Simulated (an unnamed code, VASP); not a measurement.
# Two plane-wave programs on TePb

```
Pb Te
1.0
     4.00229    0.00000    0.00000
     0.00000    4.00229    0.00000
     0.00000    0.00000    4.00229
Pb Te
1 1
Cartesian
  0.0000 0.0000 0.0000
  2.0011 2.0011 2.0011
```

Alike in both runs: task single point; functional r2SCAN0; k mesh 4 × 4 × 4; occupations fermi-dirac, width 0.05 eV; non-collinear spin, spin-orbit coupling.

```csv
,VASP,unnamed code
version,VASP 6.6.1,unnamed code
potentials or method,"VASP PAW PBE potentials, release 64 (Pb_d, Te)",unnamed-code PAW
plane-wave cutoff (eV),520,500
valence electrons in the cell,20,30
```

```csv
,VASP,unnamed code,unnamed code less VASP
pressure (GPa),-0.7,-0.5,+0.22
```

VASP's potentials were made for PBE, not for r2SCAN0. With one functional, cell and mesh, what is left measures potentials, basis and numerics. VASP's potentials hold 20 valence electrons a cell and the unnamed code's 30, so a difference there can come from the potentials and not from the codes.

The k mesh is coarse, so the values compare programs but aren't converged.

Time and hardware:

|  | VASP | unnamed code |
| --- | --- | --- |
| wall time | not given | 75 s |
| run on | 2 cores (one MPI rank each) | 2 threads |
| processor | Intel Xeon Platinum 8259CL (Skylake/Cascade Lake) | AMD EPYC 9B45 (Zen 5) |
| launch command | `mpirun -np 2 vasp_ncl > vasp.out` | `dft run input.yaml --threads 2 --pin off --max-ram 5632MiB --backend cpu --events-out ev --progress --plain --runs-dir out` |

Each time is that of a single run on a shared host, so it is rough. A time includes anything else that the run computed. The unnamed code was a development build. These times show the scale of the cost.
